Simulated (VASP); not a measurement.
# DyBe (P4mm) in VASP: relaxation of cell and atoms with PBE

Aim: the relaxation of cell and atoms of DyBe with PBE.

All numbers are computed with VASP 6.6.1; they aren't measurements. Logs are shortened: lines on timing, memory, paths and dates and some standing lists are left out, and cuts for length are marked.

### 1 The cell of the first run

Symmetry: P4mm, No. 99, tetragonal system. Conventional cell: a = 2.917 Å, b = 2.917 Å, c = 4.689 Å, α = 90.00°, β = 90.00°, γ = 90.00°. Within 2.7 Å of Dy (site symmetry 4mm) lie 2 Be at 2.03 to 2.66 Å. Be (site symmetry 4mm) has 2 Dy at 2.03 to 2.66 Å within 2.7 Å.

The cell was generated, and may not be a known phase.

### 2 Relaxation of cell and atoms, PBE

INCAR reads:

```
PREC = Accurate
ENCUT = 600
EDIFF = 1E-7
ISMEAR = 0
SIGMA = 0.2
LREAL = False
LASPH = True
NELM = 200
ALGO = Normal
ISIF = 3
LWAVE = False
LCHARG = False
GGA = PE
IBRION = 2
NSW = 36
EDIFFG = -0.08
GGA_COMPAT = False
NELMIN = 4
LMAXMIX = 6
```

KPOINTS reads:

```
Automatic mesh
0
Gamma
  7 7 4
```

POSCAR reads:

```
DyBe
1.0
    2.9165256800      0.0000000000      0.0000000000
    0.0000000000      2.9165256800      0.0000000000
    0.0000000000      0.0000000000      4.6886021600
Dy Be
1 1
Direct
    0.0000000000      0.0000000000      0.2917830000
    0.0000000000      0.0000000000      0.7243157900
```

Potentials or basis: VASP PAW PBE potentials, release 64 (Dy, Be).

Started as:

```bash
$ cat potpaw_PBE.64/Dy/POTCAR potpaw_PBE.64/Be/POTCAR > POTCAR
$ mpirun -np 1 vasp_std > vasp.out
```

OUTCAR:

```text
PREC = Accurate
   ENCUT = 600
   EDIFF = 1E-7
   ISMEAR = 0
   LREAL = False
   LASPH = True
   NELM = 200
   ISIF = 3
   GGA = PE
   IBRION = 2
   NSW = 36
   EDIFFG = -0.08
   NELMIN = 4

 ion  position               nearest neighbor table
   1  0.000  0.000  0.292-   2 2.03   2 2.66
   2  0.000  0.000  0.724-   1 2.03   1 2.66

  LATTYP: Found a simple tetragonal cell.
 ALAT       =     2.9165256800
 C/A-ratio  =     1.6075984491

  Lattice vectors:

 A1 = (   2.9165256800,   0.0000000000,   0.0000000000)
 A2 = (   0.0000000000,   2.9165256800,   0.0000000000)
 A3 = (   0.0000000000,   0.0000000000,   4.6886021600)

Analysis of symmetry for initial positions (statically):
=====================================================================
 Subroutine PRICEL returns:
 Original cell was already a primitive cell.

 Routine SETGRP: Setting up the symmetry group for a
 simple tetragonal supercell.

 Subroutine GETGRP returns: Found  8 space group operations
 (whereof  8 operations were pure point group operations)
 out of a pool of 16 trial point group operations.

The static configuration has the point symmetry C_4v.

Analysis of symmetry for dynamics (positions and initial velocities):
=====================================================================
 Subroutine PRICEL returns:
 Original cell was already a primitive cell.

 Routine SETGRP: Setting up the symmetry group for a
 simple tetragonal supercell.

 Subroutine GETGRP returns: Found  8 space group operations
 (whereof  8 operations were pure point group operations)
 out of a pool of 16 trial point group operations.

The dynamic configuration has the point symmetry C_4v.

 Subroutine INISYM returns: Found  8 space group operations
 (whereof  8 operations are pure point group operations),
 and found     1 'primitive' translations

----------------------------------------------------------------------------------------

                                     Primitive cell

  volume of cell :      39.8818

  direct lattice vectors                    reciprocal lattice vectors
     2.916525680  0.000000000  0.000000000     0.342873717  0.000000000  0.000000000
     0.000000000  2.916525680  0.000000000     0.000000000  0.342873717  0.000000000
     0.000000000  0.000000000  4.688602160     0.000000000  0.000000000  0.213283185

  length of vectors
     2.916525680  2.916525680  4.688602160     0.342873717  0.342873717  0.213283185

  position of ions in fractional coordinates (direct lattice)
     0.000000000  0.000000000  0.291783000
     0.000000000  0.000000000  0.724315790

  ion indices of the primitive-cell ions
   primitive index   ion index
                 1           1
                 2           2

----------------------------------------------------------------------------------------

 KPOINTS: Automatic mesh

Automatic generation of k-mesh.
 Grid dimensions read from file:
 generate k-points for:    7    7    4

 Generating k-lattice:

  Cartesian coordinates                     Fractional coordinates (reciprocal lattice)
     0.048981960  0.000000000  0.000000000     0.142857143  0.000000000  0.000000000
     0.000000000  0.048981960  0.000000000     0.000000000  0.142857143  0.000000000
     0.000000000  0.000000000  0.053320796     0.000000000  0.000000000  0.250000000

  Length of vectors
     0.048981960  0.048981960  0.053320796

  Shift w.r.t. Gamma in fractional coordinates (k-lattice)
     0.000000000  0.000000000  0.000000000

 Subroutine IBZKPT returns following result:
 ===========================================

 Found     30 irreducible k-points:

 Following reciprocal coordinates:
            Coordinates               Weight
  0.000000  0.000000  0.000000      1.000000
  0.142857  0.000000  0.000000      4.000000
  0.285714  0.000000  0.000000      4.000000
  0.428571  0.000000  0.000000      4.000000
  0.142857  0.142857  0.000000      4.000000
  0.285714  0.142857  0.000000      8.000000
[... 16 lines left out ...]
  0.285714  0.000000  0.500000      4.000000
  0.428571  0.000000  0.500000      4.000000
 [... further k-points ...]
   k-points           NKPTS =     30   k-points in BZ     NKDIM =     30   number of bands    NBANDS=     15
   number of dos      NEDOS =    301   number of ions     NIONS =      2
   total plane-waves  NPLWV =  23040
   dimension x,y,z NGX =    24 NGY =   24 NGZ =   40
   dimension x,y,z NGXF=    48 NGYF=   48 NGZF=   80
   ions per type =               1   1
   NGX,Y,Z   is equivalent  to a cutoff of  13.68, 13.68, 14.18 a.u.
   NGXF,Y,Z  is equivalent  to a cutoff of  27.36, 27.36, 28.37 a.u.
 SYSTEM =  unknown system
   PREC   = accura    normal or accurate (medium, high low for compatibility)
   ISTART =      0    job   : 0-new  1-cont  2-samecut
   ICHARG =      2    charge: 1-file 2-atom 10-const
   ISPIN  =      1    spin polarized calculation?
   LNONCOLLINEAR =      F non collinear calculations
   LSORBIT =      F    spin-orbit coupling
   LASPH  =      T    aspherical Exc in radial PAW
   ENCUT  =  600.0 eV  44.10 Ry    6.64 a.u.   5.83  5.83  9.36*2*pi/ulx,y,z
   NELM   =    200;   NELMIN=  4; NELMDL= -5     # of ELM steps
   EDIFF  = 0.1E-06   stopping-criterion for ELM
   LREAL  =      F    real-space projection
   EDIFFG = -.8E-01   stopping-criterion for IOM
   NSW    =     36    number of steps for IOM
   IBRION =      2    ionic relax: 0-MD 1-quasi-New 2-CG
   NFREE  =      1    steps in history (QN), initial steepest desc. (CG)
   ISIF   =      3    stress and relaxation
   ISYM   =      2    0-nonsym 1-usesym 2-fastsym
   POTIM  = 0.5000    time-step for ionic-motion
   TEBEG  =    0.0;   TEEND  =   0.0 temperature during run
   PSTRESS=    0.0 pullay stress
   NELECT =      22.0000    total number of electrons
   NUPDOWN=      -1.0000    fix difference up-down
   EMIN   =  10.00;   EMAX   =-10.00  energy-range for DOS
   EFERMI =   0.00;   METHOD = LEGACY
   ISMEAR =     0;   SIGMA  =   0.20  broadening in eV -4-tet -1-fermi 0-gaus
   EFERMI_NEDOS =   21; number of points for ismear=-14 and -15
   IALGO  =     38    algorithm
   IMIX   =      4    mixing-type and parameters
     AMIX     =   0.40;   BMIX     =  1.00
     AMIX_MAG =   1.60;   BMIX_MAG =  1.00
  volume/ion in A,a.u.               =      19.94       134.57
  Fermi-wavevector in a.u.,A,eV,Ry     =   1.342633  2.537209 24.526733  1.802664
  Thomas-Fermi vector in A             =   2.470772
   LORBIT       =      0    0 simple, 1 ext, 2 COOP (PROOUT), +10 PAW based schemes
   GGA     = PE    functional components
   LHFCALC =     F    Hartree Fock is set to
   AEXX    =    0.0000 exact exchange contribution
   IVDW    =     0    specifies the selected vdW correction
   LEPSILON=     F    determine dielectric tensor
   LRPA    =     F    only Hartree local field effects (RPA)
 conjugate gradient relaxation of ions
 non-spin polarized calculation
 Gauss-broadening in eV      SIGMA  =   0.20
  energy-cutoff  :      600.00
  volume of cell :       39.88
 maximum number of plane-waves:      1362
 NGX is ok and might be reduce to    24

--------------------------------------- Ionic step        1  -------------------------------------------

 number of electron      21.9999997 magnetization

 Free energy of the ion-electron system (eV)
  ---------------------------------------------------
  ext. energy  EPLUGINS =         0.00000000
  ---------------------------------------------------
  free energy    TOTEN  =        -4.37116480 eV

  energy without entropy =       -3.94078999  energy(sigma->0) =       -4.15597739

------------------------ aborting loop because EDIFF is reached ----------------------------------------

  FORCE on cell =-STRESS in cart. coord.  units (eV):
  Direction    XX          YY          ZZ          XY          YZ          ZX
  --------------------------------------------------------------------------------------
  -------------------------------------------------------------------------------------
  Total       -2.1771973     -2.1771973      9.4466329      0.0000000      0.0000000     -0.0000000
  in kB      -87.4648144    -87.4648144    379.5007423      0.0000000      0.0000000     -0.0000000
  external PRESSURE =      68.1903711 kB  Pullay stress =       0.0000000 kB
[... 89 lines left out ...]
  FREE ENERGIE OF THE ION-ELECTRON SYSTEM (eV)
  ---------------------------------------------------
  free  energy   TOTEN  =        -5.7645033273 eV

  energy  without entropy=       -5.3479257195  energy(sigma->0) =       -5.55621452

 E-fermi :   2.3460     XC(G=0):  -9.8007

 val. band max:        2.3376703513   @ k =   0.2857   0.1429   0.5000
 cond. band min:       2.3466706223   @ k =   0.1429   0.1429   0.5000
 fundamental gap:      0.0090002711
 Fermi energy:         2.3459587552

 k-point     1 :       0.0000    0.0000    0.0000
  band No.  band energies     occupation
      1     -42.9419      2.00000
      2     -19.1490      2.00000
      3     -17.7687      2.00000
      4     -17.7687      2.00000
      5      -3.3935      2.00000
      6       0.6644      2.00000
      7       1.8826      1.99895
      8       2.0006      1.98540
      9       2.0873      1.93261
     10       2.1660      1.79690
     11       2.1660      1.79690
     12       2.2872      1.32231
     13       2.3941      0.73364
     14       2.4900      0.30850
[... 403 lines left out ...]
      4     -17.4708      2.00000
      5      -0.2557      2.00000
      6       1.6772      2.00000
      7       1.8135      1.99983
      8       2.0155      1.98053
      9       2.0883      1.93150
     10       2.2526      1.49096
     11       2.2843      1.33724
     12       2.4230      0.58568
     13       2.5736      0.10753
     14       2.7812      0.00209
     15       3.4736      0.00000

 [... further k-points ...]

[... ionic steps 4 to 9 ...]

--------------------------------------- Ionic step       10  -------------------------------------------

 number of electron      22.0000000 magnetization

------------------------ aborting loop because EDIFF is reached ----------------------------------------
[... 67 lines left out ...]
--------------------------------------- Ionic step       12  -------------------------------------------

 number of electron      21.9999993 magnetization

 Free energy of the ion-electron system (eV)
  ---------------------------------------------------
  ext. energy  EPLUGINS =         0.00000000
  ---------------------------------------------------
  free energy    TOTEN  =        -5.96453914 eV

  energy without entropy =       -5.65357176  energy(sigma->0) =       -5.80905545

 E-fermi :   3.4832     XC(G=0): -10.7426

 val. band max:        3.4764407028   @ k =   0.4286   0.4286   0.0000
 cond. band min:       3.4851388750   @ k =   0.2857   0.1429   0.0000
 fundamental gap:      0.0086981722
 Fermi energy:         3.4831983083

 k-point     1 :       0.0000    0.0000    0.0000
  band No.  band energies     occupation
      1     -42.3070      2.00000
      2     -18.3760      2.00000
      3     -15.5072      2.00000
      4     -15.5072      2.00000
      5      -3.0771      2.00000
      6       2.3809      2.00000
      7       2.6321      2.00000
      8       2.8154      2.00000
      9       2.8748      1.99998
     10       3.1453      1.98312
     11       3.1860      1.96442
     12       3.1860      1.96442
     13       3.5920      0.44173
     14       3.7403      0.06910
[... 444 lines left out ...]
  FREE ENERGIE OF THE ION-ELECTRON SYSTEM (eV)
  ---------------------------------------------------
  free  energy   TOTEN  =        -5.9645391435 eV

  energy  without entropy=       -5.6535717588  energy(sigma->0) =       -5.80905545

 reached required accuracy - stopping structural energy minimisation
```

Run time: 14 min. Hardware: 1 thread of Intel Xeon 8481C, shared host; peak memory 0.2 GiB.

Results:

| Item | Value |
| --- | --- |
| Free energy | -5.9645 eV |
| Relaxed volume | 17.49 Å³/atom |
| Relaxed cell | a = 2.503 Å, b = 2.503 Å, c = 5.581 Å, α = 90.00°, β = 90.00°, γ = 90.00° |
| Space group after relaxing (to 0.1 Å) | P4/mmm (No. 123) |
| Energy gained by relaxing | 796.7 meV/atom |
| Ionic steps | 12 |
| Pressure after relaxing | 0.3 GPa |
| Largest force after relaxing | 0.064 eV/Å |
| Band gap on the k mesh | zero (bands 11 and 12 overlap by 0.43 eV) |

Forces on the atoms (eV/Å):
```
Dy   0.000  0.000  0.064
Be   0.000  0.000 -0.064
```

The path:
```
step  energy change (eV)  largest force (eV/Å)  pressure (GPa)  volume (Å³)
   1              0.0000                3.9482            6.82        39.88
   2             -1.3939                0.1978           -4.43        43.96
   3             -1.3933                0.1517           -4.12        43.74
   4             -1.3941                0.1677           -4.15        43.81
   5             -1.5009                0.1534           -3.66        40.47
   6             -1.4593                0.1260            8.61        31.30
   7             -1.5750                0.1422           -2.16        37.29
   8             -1.5873                0.1347            0.47        34.89
   9             -1.5894                0.1366           -0.55        35.59
  10             -1.5894                0.1362           -0.30        35.44
  11             -1.5928                0.0934            0.09        35.16
  12             -1.5934                0.0636            0.31        34.98
```

Final structure:
```
Dy Be
1.0
     2.50344    0.00000    0.00000
     0.00000    2.50344    0.00000
     0.00000    0.00000    5.58137
Dy Be
1 1
Direct
  0.00000 0.00000 0.25627
  0.00000 0.00000 0.75983
```

Caveat: the highest band is partly filled, so the run has too few bands; a cell axis changed by over 15 % at a fixed basis, so the end point is rough; spin-orbit coupling is left out, which moves the levels of the heavy elements; semilocal functionals describe open f shells poorly, which spoils levels, moments and volumes; the relaxation stopped at a loose force limit of 0.08 eV/Å, so its end isn't a converged minimum.
